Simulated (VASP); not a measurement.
# ZnO (P6_3mc) in VASP: notebook

ZnO is run at these levels: r2SCAN; tasks: single point.

Everything below comes from runs of VASP 6.6.1. Logs are shortened: lines on timing, memory, paths and dates and some standing lists are left out, and cuts for length are marked.

## 1. The cell of the first run

The structure is hexagonal, space group P6_3mc (No. 186). Conventional cell: a = 3.303 Å, b = 3.303 Å, c = 4.900 Å, α = 90.00°, β = 90.00°, γ = 120.00°. Within 2.6 Å of Zn (site symmetry 3m) lie 4 O at 1.96 to 1.98 Å. O (site symmetry 3m) has 4 Zn at 1.96 to 1.98 Å within 2.6 Å.

## 2. Single point, r2SCAN

File POSCAR:

```
ZnO
1.0
    3.3029058349      0.0000000000      0.0000000000
   -1.6514529175      2.8604003593      0.0000000000
    0.0000000000      0.0000000000      4.8995728459
Zn O
2 2
Direct
    0.6666666665      0.3333333335      0.4879168575
    0.3333333335      0.6666666665     -0.0120831425
    0.6666666667      0.3333333333      0.8923931425
    0.3333333333      0.6666666667      0.3923931425
```

File INCAR.step1:

```
SYSTEM = ZnO
ALGO     = Normal         ! electronic algorithm
EDIFF    = 1E-4           ! SCF threshold, eV
ENCUT    = 520            ! plane-wave cutoff, eV
GGA      = PE             ! functional
ISMEAR   = 0              ! smearing method
LASPH    = .TRUE.         ! aspherical terms in the spheres
LCHARG   = .FALSE.        ! write CHGCAR
LREAL    = .FALSE.        ! projectors in reciprocal space
LWAVE    = .TRUE.         ! write WAVECAR
NBANDS   = 26             ! bands
NELM     = 100            ! most SCF steps
PREC     = Accurate       ! precision mode
SIGMA    = 0.02           ! smearing width, eV
```

File INCAR.step2:

```
SYSTEM = ZnO
ALGO     = Normal         ! electronic algorithm
EDIFF    = 1E-7           ! SCF threshold, eV
ENCUT    = 520            ! plane-wave cutoff, eV
ISIF     = 2              ! what is computed and relaxed
ISMEAR   = 0              ! smearing method
ISTART   = 1            
LASPH    = .TRUE.         ! aspherical terms in the spheres
LCHARG   = .TRUE.         ! write CHGCAR
LELF     = .TRUE.         ! ELF
LMIXTAU  = .TRUE.       
LREAL    = .FALSE.        ! projectors in reciprocal space
LVHAR    = .TRUE.       
LWAVE    = .FALSE.        ! write WAVECAR
METAGGA  = R2SCAN         ! meta-GGA
NBANDS   = 26             ! bands
NELM     = 100            ! most SCF steps
PREC     = Accurate       ! precision mode
SIGMA    = 0.02           ! smearing width, eV
```

File KPOINTS:

```
k-points
0
G
  12 12 6
  0 0 0
```

Potentials or basis: VASP PAW PBE potentials, release 64 (Zn, O).

Run with:

```bash
$ cat potpaw_PBE.64/Zn/POTCAR potpaw_PBE.64/O/POTCAR > POTCAR
$ cp INCAR.step1 INCAR
$ mpirun -np 1 vasp_std > vasp.out
$ cp INCAR.step2 INCAR
$ mpirun -np 1 vasp_std > vasp.out
```

OUTCAR:

```text
SYSTEM = ZnO
   EDIFF = 1E-7
   ENCUT = 520
   ISIF = 2
   ISMEAR = 0
   ISTART = 1
   LASPH = .TRUE.
   LREAL = .FALSE.
   METAGGA = R2SCAN
   NELM = 100
   PREC = Accurate

 ion  position               nearest neighbor table
   1  0.667  0.333  0.488-   4 1.96   4 1.96   4 1.96   3 1.98
   2  0.333  0.667  0.988-   3 1.96   3 1.96   3 1.96   4 1.98
   3  0.667  0.333  0.892-   2 1.96   2 1.96   2 1.96   1 1.98
   4  0.333  0.667  0.392-   1 1.96   1 1.96   1 1.96   2 1.98

  LATTYP: Found a hexagonal cell.
 ALAT       =     3.3029058349
 C/A-ratio  =     1.4834128161

  Lattice vectors:

 A1 = (   3.3029058349,   0.0000000000,   0.0000000000)
 A2 = (  -1.6514529175,   2.8604003593,   0.0000000000)
 A3 = (   0.0000000000,   0.0000000000,   4.8995728459)

Analysis of symmetry for initial positions (statically):
=====================================================================
 Subroutine PRICEL returns:
 Original cell was already a primitive cell.

 Routine SETGRP: Setting up the symmetry group for a
 hexagonal supercell.

 Subroutine GETGRP returns: Found 12 space group operations
 (whereof  6 operations were pure point group operations)
 out of a pool of 24 trial point group operations.

The static configuration has the point symmetry C_3v.
 The point group associated with its full space group is C_6v.

Analysis of symmetry for dynamics (positions and initial velocities):
=====================================================================
 Subroutine PRICEL returns:
 Original cell was already a primitive cell.

 Routine SETGRP: Setting up the symmetry group for a
 hexagonal supercell.

 Subroutine GETGRP returns: Found 12 space group operations
 (whereof  6 operations were pure point group operations)
 out of a pool of 24 trial point group operations.

The dynamic configuration has the point symmetry C_3v.
 The point group associated with its full space group is C_6v.

 Subroutine INISYM returns: Found 12 space group operations
 (whereof  6 operations are pure point group operations),
 and found     1 'primitive' translations

----------------------------------------------------------------------------------------

                                     Primitive cell

  volume of cell :      46.2894

  direct lattice vectors                    reciprocal lattice vectors
     3.302905835  0.000000000  0.000000000     0.302763703  0.174800705  0.000000000
    -1.651452917  2.860400359  0.000000000     0.000000000  0.349601410  0.000000000
     0.000000000  0.000000000  4.899572846     0.000000000  0.000000000  0.204099425

  length of vectors
     3.302905835  3.302905835  4.899572846     0.349601410  0.349601410  0.204099425

  position of ions in fractional coordinates (direct lattice)
     0.666666666  0.333333334  0.487916857
     0.333333334  0.666666666  0.987916857
     0.666666667  0.333333333  0.892393142
     0.333333333  0.666666667  0.392393142

  ion indices of the primitive-cell ions
   primitive index   ion index
                 1           1
                 2           2
                 3           3
                 4           4

----------------------------------------------------------------------------------------

 KPOINTS: k-points

Automatic generation of k-mesh.
 Grid dimensions read from file:
 generate k-points for:   12   12    6

 Generating k-lattice:

  Cartesian coordinates                     Fractional coordinates (reciprocal lattice)
     0.025230309  0.014566725  0.000000000     0.083333333  0.000000000  0.000000000
     0.000000000  0.029133451  0.000000000     0.000000000  0.083333333  0.000000000
     0.000000000  0.000000000  0.034016571     0.000000000  0.000000000  0.166666667

  Length of vectors
     0.029133451  0.029133451  0.034016571

  Shift w.r.t. Gamma in fractional coordinates (k-lattice)
     0.000000000  0.000000000  0.000000000

 Subroutine IBZKPT returns following result:
 ===========================================

 Found     76 irreducible k-points:

 Following reciprocal coordinates:
[... 47 lines left out ...]
 fundamental gap:      1.3393099425
 Fermi energy:         1.2111376841

 k-point     1 :       0.0000    0.0000    0.0000
  band No.  band energies     occupation
      1     -18.1741      2.00000
      2     -17.3205      2.00000
      3      -4.8775      2.00000
      4      -4.8774      2.00000
      5      -4.7460      2.00000
      6      -4.7459      2.00000
[... 18 lines left out ...]
     25      15.7332      0.00000
     26      17.5951      0.00000

 k-point     2 :       0.0833    0.0000    0.0000
  band No.  band energies     occupation
      1     -18.1376      2.00000
      2     -17.3086      2.00000
      3      -4.9167      2.00000
      4      -4.8472      2.00000
      5      -4.7493      2.00000
      6      -4.7107      2.00000
[... 18 lines left out ...]
     25      15.8844      0.00000
     26      17.6171      0.00000

 k-point     3 :       0.1667   -0.0000    0.0000
  band No.  band energies     occupation
      1     -18.0344      2.00000
      2     -17.2783      2.00000
      3      -5.0080      2.00000
      4      -4.7632      2.00000
      5      -4.7608      2.00000
      6      -4.6098      2.00000
[... 18 lines left out ...]
     25      16.2090      0.00000
     26      16.3357      0.00000

 k-point     4 :       0.2500    0.0000    0.0000
  band No.  band energies     occupation
      1     -17.8839      2.00000
      2     -17.2435      2.00000
      3      -5.0947      2.00000
      4      -4.7786      2.00000
      5      -4.6495      2.00000
      6      -4.4563      2.00000
[... 18 lines left out ...]
     25      15.0560      0.00000
     26      16.2987      0.00000
[... 496 lines left out ...]
      1     -17.9843      2.00000
      2     -17.3288      2.00000
      3      -5.0287      2.00000
      4      -4.8449      2.00000
      5      -4.7631      2.00000
      6      -4.6309      2.00000
[... 18 lines left out ...]
     25      15.7472      0.00000
     26      15.8410      0.00000

 k-point    23 :       0.2500    0.0000    0.1667
  band No.  band energies     occupation
      1     -17.8399      2.00000
      2     -17.2847      2.00000
      3      -5.1243      2.00000
      4      -4.8792      2.00000
      5      -4.6463      2.00000
      6      -4.4801      2.00000
[... 18 lines left out ...]
     25      15.0156      0.00000
     26      15.9973      0.00000

 k-point    24 :       0.3333    0.0000    0.1667
  band No.  band energies     occupation
      1     -17.6802      2.00000
      2     -17.2521      2.00000
      3      -5.1634      2.00000
      4      -4.9096      2.00000
      5      -4.5349      2.00000
      6      -4.3766      2.00000
[... 18 lines left out ...]
     25      15.4129      0.00000
     26      15.9521      0.00000

 [... further k-points ...]

------------------------ aborting loop because EDIFF is reached ----------------------------------------

  FORCE on cell =-STRESS in cart. coord.  units (eV):
  Direction    XX          YY          ZZ          XY          YZ          ZX
  --------------------------------------------------------------------------------------
  -------------------------------------------------------------------------------------
  Total        0.3456922      0.3456922      2.2056397     -0.0000000      0.0000000      0.0000000
  in kB       11.9651712     11.9651712     76.3420672     -0.0000000      0.0000000      0.0000000
  external PRESSURE =      33.4241365 kB  Pullay stress =       0.0000000 kB

 VOLUME and BASIS-vectors are now :
 -----------------------------------------------------------------------------
  energy-cutoff  :      520.00
  volume of cell :       46.29
      direct lattice vectors                 reciprocal lattice vectors
     3.302905835  0.000000000  0.000000000     0.302763703  0.174800705  0.000000000
    -1.651452917  2.860400359  0.000000000     0.000000000  0.349601410  0.000000000
     0.000000000  0.000000000  4.899572846     0.000000000  0.000000000  0.204099425

 POSITION                                       TOTAL-FORCE (eV/Angst)
 -----------------------------------------------------------------------------------
      1.65145      0.95347      2.39058        -0.000000      0.000000      0.011799
      0.00000      1.90693      4.84037         0.000000     -0.000000      0.011799
      1.65145      0.95347      4.37235        -0.000000      0.000000     -0.011799
     -0.00000      1.90693      1.92256        -0.000000      0.000000     -0.011799
 -----------------------------------------------------------------------------------
    total drift:                               -0.000000     -0.000001      0.141271

  FREE ENERGIE OF THE ION-ELECTRON SYSTEM (eV)
  ---------------------------------------------------
  free  energy   TOTEN  =       -36.2445885542 eV

  energy  without entropy=      -36.2445885542  energy(sigma->0) =      -36.24458855
```

It took 4.9 min on 1 thread of AMD EPYC 9R45 (Zen 5), shared host; peak memory 0.19 GiB.

What came out:

```yaml
Free_energy: -36.2446 eV
Pressure: 3.3 GPa
Largest_force: 0.012 eV/Å
Band_gap_on_the_k_mesh: 1.34 eV
```

Forces on the atoms (eV/Å):
```
Zn   0.000  0.000  0.012
Zn   0.000  0.000  0.012
O    0.000  0.000 -0.012
O    0.000  0.000 -0.012
```

Stress tensor (GPa, compression positive):
```
1.20 0.00 0.00
0.00 1.20 0.00
0.00 0.00 7.63
```

Caveat: the stress differs along the axes, from 1 to 8 GPa; the PAW data sets were made with another functional, which shifts forces and pressure a little.

## 3. Single point, r2SCAN (uniaxial strain along c: -4.0 %, then relaxed in part)

File POSCAR:

```
ZnO
1.0
    3.2796706978      0.0000000000      0.0000000000
   -1.6398353489      2.8402781404      0.0000000000
    0.0000000000      0.0000000000      5.0038190767
Zn O
2 2
Direct
    0.6666666681      0.3333333319      0.4925697785
    0.3333333319      0.6666666681     -0.0074302215
    0.6666666654      0.3333333346      0.8877402215
    0.3333333346      0.6666666654      0.3877402215
```

File INCAR.step1:

```
SYSTEM = ZnO
PREC = Accurate
ENCUT = 520
ISMEAR = 0
SIGMA = 0.02
LREAL = .FALSE.
LASPH = .TRUE.
NELM = 60
NBANDS = 26
GGA = PE
ALGO = Normal
EDIFF = 1E-4
LWAVE = .TRUE.
LCHARG = .FALSE.
```

File INCAR.step2:

```
SYSTEM = ZnO
PREC = Accurate
ENCUT = 520
EDIFF = 1E-6
ISMEAR = 0
SIGMA = 0.02
LREAL = .FALSE.
LASPH = .TRUE.
NELM = 60
ALGO = Normal
ISIF = 2
LWAVE = .FALSE.
LCHARG = .FALSE.
METAGGA = R2SCAN
LMIXTAU = .TRUE.
NBANDS = 26
ISTART = 1
```

File KPOINTS:

```
regular mesh
0
G
  12 12 6
  0 0 0
```

Potentials or basis: VASP PAW PBE potentials, release 64 (Zn, O).

Run with:

```bash
$ cat potpaw_PBE.64/Zn/POTCAR potpaw_PBE.64/O/POTCAR > POTCAR
$ cp INCAR.step1 INCAR
$ mpirun -np 1 vasp_std > vasp.out
$ cp INCAR.step2 INCAR
$ mpirun -np 1 vasp_std > vasp.out
```

Run time: 2.9 min. Hardware: 1 thread of AMD EPYC 9R45 (Zen 5), shared host; peak memory 0.19 GiB.

The run converged. Its results:

```
Free energy            : -36.2818 eV
Pressure               : 2.7 GPa
Largest force          : 0.012 eV/Å
Band gap on the k mesh : 1.31 eV
```

Forces on the atoms (eV/Å):
```
Zn   0.000  0.000 -0.012
Zn   0.000  0.000 -0.012
O    0.000  0.000  0.012
O    0.000  0.000  0.012
```

Stress tensor (GPa, compression positive):
```
0.99 0.00 0.00
0.00 0.99 0.00
0.00 0.00 6.05
```

Levels at points of the mesh, in eV from the valence-band top:
```
           k point  band 14  band 15  band 16  band 17  band 18  band 19  band 20  band 21  band 22  band 23
(0.00, 0.00, 0.00)    -0.83    -0.83    -0.13     0.00     0.00     1.31     5.72     9.36    13.30    13.30
(0.50, 0.00, 0.00)    -3.66    -2.82    -2.48    -1.22    -0.98     6.47     7.30     8.57     9.11    11.82
(0.00, 0.00, 0.50)    -2.13    -0.41    -0.41    -0.41    -0.41     4.07     4.07    11.23    11.23    13.58
(0.50, 0.00, 0.50)    -3.77    -1.67    -1.67    -1.18    -1.18     6.38     6.38     9.25     9.25    12.03
```

Caveat: the cell differs from its parent crystal (uniaxial strain along c: -4.0 %, then relaxed in part); the stress differs along the axes, from 1 to 6 GPa; the PAW data sets were made with another functional, which shifts forces and pressure a little.

## 4. Single point, r2SCAN

This run uses another cell than the first one, of 11.65 Å³/atom.

POSCAR is that of step 3.

File INCAR.step1:

```
  ALGO = Normal
  EDIFF = 1E-4
  ENCUT = 520
  GGA = PE
  ISMEAR = 0
  LASPH = True
  LCHARG = False
  LREAL = False
  LWAVE = True
  NBANDS = 26
  NELM = 80
  PREC = Accurate
  SIGMA = 0.02
```

File INCAR.step2:

```
  ALGO = Normal
  EDIFF = 1E-6
  ENCUT = 520
  ISIF = 2
  ISMEAR = 0
  ISTART = 1
  LASPH = True
  LCHARG = False
  LMIXTAU = True
  LREAL = False
  LWAVE = False
  METAGGA = R2SCAN
  NBANDS = 26
  NELM = 80
  PREC = Accurate
  SIGMA = 0.02
```

File KPOINTS:

```
k-points
0
Gamma
  12 12 6
```

Run with:

```bash
$ cat potpaw_PBE.64/Zn/POTCAR potpaw_PBE.64/O/POTCAR > POTCAR
$ cp INCAR.step1 INCAR
$ mpirun -np 1 vasp_std > vasp.out
$ cp INCAR.step2 INCAR
$ mpirun -np 1 vasp_std > vasp.out
```

It took 2.9 min on 1 thread of AMD EPYC 9R45 (Zen 5), shared host; peak memory 0.19 GiB.

Results (log left out):

```
Free energy            : -36.2818 eV
Pressure               : 2.7 GPa
Largest force          : 0.012 eV/Å
Band gap on the k mesh : 1.31 eV
```

Forces on the atoms (eV/Å):
```
Zn   0.000  0.000 -0.012
Zn   0.000  0.000 -0.012
O    0.000  0.000  0.012
O    0.000  0.000  0.012
```

Stress tensor (GPa, compression positive):
```
0.99 0.00 0.00
0.00 0.99 0.00
0.00 0.00 6.05
```

Levels at points of the mesh, in eV from the valence-band top:
| k point | band 14 | band 15 | band 16 | band 17 | band 18 | band 19 | band 20 | band 21 | band 22 | band 23 |
| --- | --- | --- | --- | --- | --- | --- | --- | --- | --- | --- |
| (0.00, 0.00, 0.00) | -0.83 | -0.83 | -0.13 | 0.00 | 0.00 | 1.31 | 5.72 | 9.36 | 13.30 | 13.30 |
| (0.50, 0.00, 0.00) | -3.66 | -2.82 | -2.48 | -1.22 | -0.98 | 6.47 | 7.30 | 8.57 | 9.11 | 11.82 |
| (0.00, 0.00, 0.50) | -2.13 | -0.41 | -0.41 | -0.41 | -0.41 | 4.07 | 4.07 | 11.23 | 11.23 | 13.58 |
| (0.50, 0.00, 0.50) | -3.77 | -1.67 | -1.67 | -1.18 | -1.18 | 6.38 | 6.38 | 9.25 | 9.25 | 12.03 |

Caveat: the stress differs along the axes, from 1 to 6 GPa; the PAW data sets were made with another functional, which shifts forces and pressure a little.

## 5. Single point, r2SCAN (uniaxial strain along c: -2.0 %)

File POSCAR:

```
ZnO
1.0
    3.2510435614      0.0000000000      0.0000000000
   -1.6255217807      2.8154863129      0.0000000000
    0.0000000000      0.0000000000      5.1080653075
Zn O
2 2
Direct
    0.6666666667      0.3333333333      0.5004294475
    0.3333333333      0.6666666667      0.0004294475
    0.6666666667      0.3333333333      0.8798805525
    0.3333333333      0.6666666667      0.3798805525
```

File INCAR.step1:

```
PREC = Accurate
ENCUT = 520
ISMEAR = 0
SIGMA = 0.02
LREAL = F
LASPH = T
NELM = 60
NBANDS = 26
GGA = PE
ALGO = Normal
EDIFF = 1E-4
LWAVE = T
LCHARG = F
```

File INCAR.step2:

```
PREC = Accurate
ENCUT = 520
EDIFF = 1E-6
ISMEAR = 0
SIGMA = 0.02
LREAL = F
LASPH = T
NELM = 60
ALGO = Normal
ISIF = 2
LWAVE = F
LCHARG = T
METAGGA = R2SCAN
LMIXTAU = T
LELF = T
LVHAR = T
NBANDS = 26
ISTART = 1
```

File KPOINTS:

```
Automatic mesh
0
Gamma
  12 12 6
```

Run with:

```bash
$ cat potpaw_PBE.64/Zn/POTCAR potpaw_PBE.64/O/POTCAR > POTCAR
$ cp INCAR.step1 INCAR
$ mpirun -np 1 vasp_std > vasp.out
$ cp INCAR.step2 INCAR
$ mpirun -np 1 vasp_std > vasp.out
```

It took 3.5 min on 1 thread of AMD EPYC 9R45 (Zen 5), shared host; peak memory 0.19 GiB.

The run converged. Its results:

```
Free energy            : -36.2947 eV
Pressure               : 2.8 GPa
Largest force          : 0.284 eV/Å
Band gap on the k mesh : 1.28 eV
```

Forces on the atoms (eV/Å):
```
Zn   0.000  0.000 -0.284
Zn   0.000  0.000 -0.284
O    0.000  0.000  0.284
O    0.000  0.000  0.284
```

Stress tensor (GPa, compression positive):
```
0.50 0.00 0.00
0.00 0.50 0.00
0.00 0.00 7.29
```

Levels at points of the mesh, in eV from the valence-band top:
```tsv
k point	band 16	band 17	band 18	band 19	band 20	band 21
(0.00, 0.00, 0.00)	-0.04	0.00	0.00	1.28	5.86	9.13
(0.50, 0.00, 0.00)	-2.44	-1.28	-0.84	6.47	7.35	8.28
(0.00, 0.00, 0.50)	-0.44	-0.44	-0.44	4.01	4.01	11.10
(0.50, 0.00, 0.50)	-1.58	-1.33	-1.33	6.32	6.32	9.23
```

Caveat: the cell differs from its parent crystal (uniaxial strain along c: -2.0 %); the stress differs along the axes, from 0 to 7 GPa; the PAW data sets were made with another functional, which shifts forces and pressure a little.

## 6. The runs side by side

| cell | gap on the mesh (eV) | pressure (GPa) | largest force (eV/Å) |
| --- | --- | --- | --- |
| a = 3.303, b = 3.303, c = 4.900 Å, angles 90.0, 90.0, 120.0°, 4 atoms, atomic positions A | 1.34 | 3.3 | 0.01 |
| a = 3.280, b = 3.280, c = 5.004 Å, angles 90.0, 90.0, 120.0°, 4 atoms, atomic positions B | 1.31 | 2.7 | 0.01 |
| a = 3.251, b = 3.251, c = 5.108 Å, angles 90.0, 90.0, 120.0°, 4 atoms, atomic positions C | 1.28 | 2.8 | 0.28 |

Alike in all rows: task single point; level r2SCAN; potentials or basis VASP PAW PBE potentials, release 64 (Zn, O); no spin polarisation; k mesh 12 × 12 × 6; cutoff (eV) 520; smearing gaussian 0.02 eV.

Caveats: the PAW data sets were made with another functional, which shifts forces and pressure a little; the stress differs along the axes, from 1 to 8 GPa (at least some runs); the stress differs along the axes, from 1 to 6 GPa (at least some runs); the stress differs along the axes, from 0 to 7 GPa (at least some runs).

Absolute energies hang on the potentials; compare differences alone.
